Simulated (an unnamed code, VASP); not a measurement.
## One calculation of HfC, two programs

```xyz
2
Lattice="0.0000 2.3327 2.3327 2.3327 0.0000 2.3327 2.3327 2.3327 0.0000" Properties=species:S:1:pos:R:3 pbc="T T T"
Hf    2.3327    2.3327    2.3327
C     0.0000    0.0000    0.0000
```

Alike in both runs: task single point; functional PBEsol; k mesh 12 × 12 × 12; occupations gaussian, width 0.05 eV; no spin polarisation.

|  | VASP | unnamed code |
| --- | --- | --- |
| version | VASP 6.6.1 | unnamed code |
| potentials or method | VASP PAW PBE potentials, release 64 (Hf_pv, C) | scalar-relativistic, plane waves, PAW |
| plane-wave cutoff (eV) | 600 | 420 |
| valence electrons in the cell | 14 | 30 |

|  | VASP | unnamed code | unnamed code less VASP |
| --- | --- | --- | --- |
| gap on the k mesh at the Fermi level (eV) | none | none | - |
| pressure (GPa) | -9.3 | -8.7 | +0.58 |

VASP's potentials were made for PBE, not for PBEsol. A gap of «none» marks a metal or a gap that the smearing closes. VASP's potentials hold 14 valence electrons a cell and the unnamed code's 30, so a difference there can come from the potentials and not from the codes.

Spin-orbit coupling is off throughout.

Run times:

- unnamed code: 0.71 s of wall time on 8 threads of an Intel Xeon Platinum 8259CL (Skylake/Cascade Lake), started by `dft run input.yaml --threads 8 --pin off --max-ram 15360MiB --backend cpu --events-out ev --progress --plain --runs-dir out`.

Each run was timed once on a host shared with other jobs, which can slow it. A time includes anything else that the run computed. The unnamed code was a development build.
